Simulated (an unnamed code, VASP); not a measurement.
**CaO in VASP and in the unnamed code**

```
Ca O
1.0
     0.06491    2.61846    2.61846
     2.61846    0.06491    2.61846
     2.61846    2.61846    0.06491
Ca O
1 1
Direct
  0.00226 0.00226 0.00226
  0.24774 0.24774 0.24774
```

Change from the starting cell: epitaxial_111 strain -2.0%.

Alike in both runs: task single point; functional r2SCAN; k mesh 8 × 8 × 8; no spin polarisation.

|  | VASP | unnamed code |
| --- | --- | --- |
| version | VASP 6.6.1 | unnamed code |
| potentials or method | VASP PAW PBE potentials, release 64 (Ca_sv, O_h) | plane waves, PAW |
| plane-wave cutoff (eV) | 1480 | 500 |
| occupations | gaussian, width 0.01 eV | fixed |
| valence electrons in the cell | 16 | 16 |

|  | VASP | unnamed code | unnamed code less VASP |
| --- | --- | --- | --- |
| gap on the k mesh at the Fermi level (eV) | 3.79 | 3.82 | +0.025 |
| pressure (GPa) | 2.9 | 2.0 | -0.89 |
| traceless stress, the component that is largest in VASP (GPa) | -0.99 | -0.99 | -0.005 |
| rms of the force components (eV/Å) | 0.004 | 0.003 | -0.0007 |

VASP's potentials were made for PBE, not for r2SCAN. Atom by atom the forces differ by 0.007 eV/Å (rms over components).
